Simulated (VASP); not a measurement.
Input of a VASP 6.6.1 run:

File INCAR:

```
SYSTEM = TiN
PREC = Accurate
ENCUT = 600
EDIFF = 1E-7
ISMEAR = 0
SIGMA = 0.1
LREAL = .False.
LASPH = .True.
NELM = 120
ALGO = Normal
ISIF = 3
LWAVE = .False.
LCHARG = .False.
GGA = CA
IBRION = 2
NSW = 100
EDIFFG = -0.002
GGA_COMPAT = .False.
NELMIN = 4
```

File KPOINTS:

```
Automatic mesh
0
Gamma
  18 18 18
  0 0 0
```

POSCAR

```
TiN
1.0
    0.0000000000      2.0864398281      2.0864398281
    2.0864398281      0.0000000000      2.0864398281
    2.0864398281      2.0864398281      0.0000000000
Ti N
1 1
Direct
    0.0000000000      0.0000000000      0.0000000000
    0.5000000000      0.5000000000      0.5000000000
```

Potentials or basis: VASP PAW LDA potentials, release 64 (Ti_sv, N).

Run with:

```bash
$ cat potpaw_LDA.64/Ti_sv/POTCAR potpaw_LDA.64/N/POTCAR > POTCAR
$ mpirun -np 1 vasp_std > vasp.out
```

Task: Predict the band gap on the k mesh.

Result: Zero (an odd number of electrons rules out a gap without spin polarisation).

Task: What does it give for the relaxed cell?

Result: a = 2.953 Å, b = 2.953 Å, c = 2.953 Å, α = 60.00°, β = 60.00°, γ = 60.00°.

Final structure:
```yaml
crystal:
  lattice:
    - [0.00000, 2.08798, 2.08798]
    - [2.08798, 0.00000, 2.08798]
    - [2.08798, 2.08798, 0.00000]
  atoms:
    - { symbol: Ti, position: [0.00000, 0.00000, 0.00000] }
    - { symbol: N, position: [0.50000, 0.50000, 0.50000] }
```

Caveat: an odd number of electrons without spin polarisation forces a metal; a magnetic or distorted state may lie lower.

Timing: the LDA cell relaxation behind this (2 atoms in its input) took 82 s on one MPI rank of Intel Xeon 8481C. The host was shared with other jobs, which can slow a run.
